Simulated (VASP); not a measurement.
Wanted: the native input for a VASP 6.6.1 run.

| Property | Result |
| --- | --- |
| Task | single point |
| Functional | PBE |
| Potentials or basis | VASP PAW PBE potentials, release 64 (Ho_3, O), 4f in core |
| Cutoff | 600 eV |
| k mesh | 4 × 4 × 4 |
| Occupations | gaussian, width 0.1 eV |
| Spin | no spin polarisation |
| Dipole correction | no |
| Further INCAR settings | ALGO = Normal; EDIFF = 1e-06; NBANDS = 43 |

The structure of Ho3O lies in POSCAR:

```
Ho3O
1.0
    0.0000000000      3.8776978400      3.8776978400
    3.8776978400      0.0000000000      3.8776978400
    3.8776978400      3.8776978400      0.0000000000
Ho O
6 2
Direct
    0.8322928000      0.1677072000      0.1677072000
    0.1677072000      0.8322928000      0.8322928000
    0.1677072000      0.8322928000      0.1677072000
    0.8322928000      0.1677072000      0.8322928000
    0.1677072000      0.1677072000      0.8322928000
    0.8322928000      0.8322928000      0.1677072000
    0.2500000000      0.2500000000      0.2500000000
    0.7500000000      0.7500000000      0.7500000000
```

The cell was generated, and may not be a known phase.

These files were run (other wordings do the same):

INCAR

```
PREC = Accurate
ENCUT = 600
EDIFF = 1E-6
ISMEAR = 0
SIGMA = 0.1
LREAL = False
LASPH = True
NELM = 200
ALGO = Normal
ISIF = 2
LWAVE = False
LCHARG = False
GGA = PE
NBANDS = 43
GGA_COMPAT = False
LMAXMIX = 6
```

KPOINTS

```
Automatic mesh
0
Gamma
  4 4 4
```

Potentials or basis: VASP PAW PBE potentials, release 64 (Ho_3, O), 4f in core.

Command:

```console
$ cat potpaw_PBE.64/Ho_3/POTCAR potpaw_PBE.64/O/POTCAR > POTCAR
$ mpirun -np 1 vasp_std > vasp.out
```

It gave:

The pressure is 403.3 GPa. The largest force is 116.311 eV/Å and the band gap on the k mesh is zero (bands 33 and 34 overlap by 0.30 eV).

Caveat: atoms lie so close that the PAW spheres overlap strongly, which falsifies energies and pressures; the cell stands under pressure; spin-orbit coupling is left out, which moves the levels of the heavy elements; the 4f electrons are frozen in the core, so they carry no moment and show no levels; the run has no spin polarisation; forces of over 1 eV/Å act on the atoms, so gaps and moduli don't describe the material at rest.

Wall time 56 s on 1 thread of AMD EPYC 9R45 96-Core Processor (Zen 5), with other jobs on the host, peak memory 0.3 GiB.
